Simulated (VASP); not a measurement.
Here is a VASP 6.6.1 calculation.

File INCAR:

```
ALGO     = Normal         # electronic algorithm
EDIFF    = 1E-6           # SCF threshold, eV
ENCUT    = 520            # plane-wave cutoff, eV
GGA      = PE             # functional
GGA_COMPAT= F            
ISIF     = 2              # what is computed and relaxed
ISMEAR   = -1             # smearing method
IVDW     = 12             # dispersion correction
LASPH    = T              # aspherical terms in the spheres
LCHARG   = F              # write CHGCAR
LREAL    = F              # projectors in reciprocal space
LWAVE    = F              # write WAVECAR
NBANDS   = 51             # bands
NELM     = 120            # most SCF steps
NELMDL   = -8           
PREC     = Accurate       # precision mode
SIGMA    = 0.05           # smearing width, eV
```

Contents of KPOINTS:

```
k-points
0
Gamma
  4 4 1
```

Contents of POSCAR:

```
Al20HF
1.0
    5.7275650000      0.0000000000      0.0000000000
    0.0000000000      5.7275650000      0.0000000000
    0.0000000000      0.0000000000     21.1000000000
Al F H
20 1 1
Direct
    0.0000000000      0.0000000000      0.0473934000
    0.5000000000      0.0000000000      0.0473934000
    0.0000000000      0.5000000000      0.0473934000
    0.5000000000      0.5000000000      0.0473934000
    0.2494951665      0.2509898456      0.1407196684
    0.7500378338      0.2510978895      0.1407642916
    0.2496865008      0.7513419678      0.1407717537
    0.7499120426      0.7512898116      0.1407855497
    0.0000966525      0.0034462795      0.2350171138
    0.4992282175      0.0031468684      0.2350666546
   -0.0001783770      0.5025851139      0.2350847437
    0.4995110277      0.5029189497      0.2351329500
    0.2494046954      0.2545423111      0.3294100414
    0.7498600091      0.2545399085      0.3294627568
    0.2491795136      0.7552095968      0.3294796401
    0.7496307719      0.7548498265      0.3292194662
   -0.0006609268      0.0060273674      0.4228796618
    0.4993763334      0.0046092162      0.4225587914
   -0.0018535574      0.5057175756      0.4225496323
    0.4995940925      0.5062139951      0.4227832886
    0.2991742748      0.2969677815      0.5639949370
    0.2310909238      0.2435080419      0.5258331463
```

Potentials or basis: VASP PAW PBE potentials, release 64 (Al, F, H).

Command:

```console
$ cat potpaw_PBE.64/Al/POTCAR potpaw_PBE.64/F/POTCAR potpaw_PBE.64/H/POTCAR > POTCAR
$ mpirun -np 1 vasp_std > vasp.out
```

Problem. Predict the largest force.

Solution. 0.297 eV/Å.

Problem. Predict the band gap on the k mesh.

Solution. Zero (bands 34 and 35 overlap by 0.62 eV).

Forces in eV/Å, atoms in the order of the input:
```
Al   0.013  0.019 -0.025
Al  -0.015  0.007  0.002
Al   0.004 -0.014 -0.005
Al  -0.006 -0.002  0.021
Al   0.000 -0.001  0.002
Al   0.000  0.000  0.002
Al   0.000  0.000  0.001
Al   0.000 -0.001  0.002
Al  -0.002  0.001  0.002
Al   0.002 -0.002  0.000
Al  -0.001 -0.001 -0.001
Al   0.001  0.001  0.000
Al  -0.003  0.003 -0.002
Al   0.004  0.000 -0.003
Al   0.002 -0.003 -0.003
Al  -0.001  0.001 -0.001
Al   0.001  0.000  0.004
Al   0.000 -0.002  0.002
Al   0.000 -0.003  0.001
Al   0.001 -0.002  0.003
F    0.122  0.096  0.249
H   -0.123 -0.098 -0.252
```

Caveat: there is no dipole correction, which matters where the two faces differ.

Time and hardware: the PBE+D3(BJ) single point behind this (22 atoms in its input) needed 23 min on one MPI rank of virtual AMD Turin. The host was shared, so the time is rough.
